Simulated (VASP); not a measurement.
Input of a VASP 6.6.1 run:

Contents of INCAR:

```
PREC = Accurate
ENCUT = 700
EDIFF = 1E-6
ISMEAR = -1
SIGMA = 0.05
LREAL = Auto
LASPH = T
NELM = 120
ALGO = Normal
ISIF = 2
LWAVE = F
LCHARG = F
GGA = PS
NBANDS = 446
GGA_COMPAT = F
ISYM = -1
KPAR = 1
```

The input KPOINTS:

```
explicit points
1
Reciprocal
  0.50000000   0.50000000   0.50000000 1
```

The input POSCAR:

```
Mg5Cd3O8
1.0
    0.0000000000      8.8457869265      8.8457869265
    8.8457869265      0.0000000000      8.8457869265
    8.8457869265      8.8457869265      0.0000000000
O Mg Cd
64 40 24
Direct
    0.3762390000      0.1234540000      0.1077030000
    0.8763480000      0.1257620000      0.1249820000
    0.1181510000      0.3676530000      0.3825930000
    0.3766190000      0.6420860000      0.1070580000
    0.3822010000      0.1164880000      0.6227910000
    0.6318110000      0.3522930000      0.3816160000
[... 120 lines left out ...]
    0.2526150000      0.4954300000      0.5002800000
    0.9968800000      0.7443920000      0.7527130000
```

Potentials or basis: VASP PAW PBE potentials, release 64 (O, Mg, Cd).

Launch:

```console
$ cat potpaw_PBE.64/O/POTCAR potpaw_PBE.64/Mg/POTCAR potpaw_PBE.64/Cd/POTCAR > POTCAR
$ mpirun -np 4 vasp_std > vasp.out
```

Question: Estimate the band gap on the k mesh.

Answer: 2.42 eV.

Question: Estimate the largest force.

Answer: 0.121 eV/Å.

Stress tensor (GPa, compression positive):
```
 0.38 -0.27  0.09
-0.27  0.37 -0.02
 0.09 -0.02  0.38
```

Caveat: the PAW data sets were made with another functional, which shifts forces and pressure a little; a shifted mesh leaves out Γ, where band edges can lie. A k mesh can miss the band edges.

Timing: the PBEsol single point behind this (128 atoms in its input) took 18 min of wall time on 4 MPI ranks of AMD EPYC 7R43 (Zen 3). The host was shared with other jobs, which can slow a run.
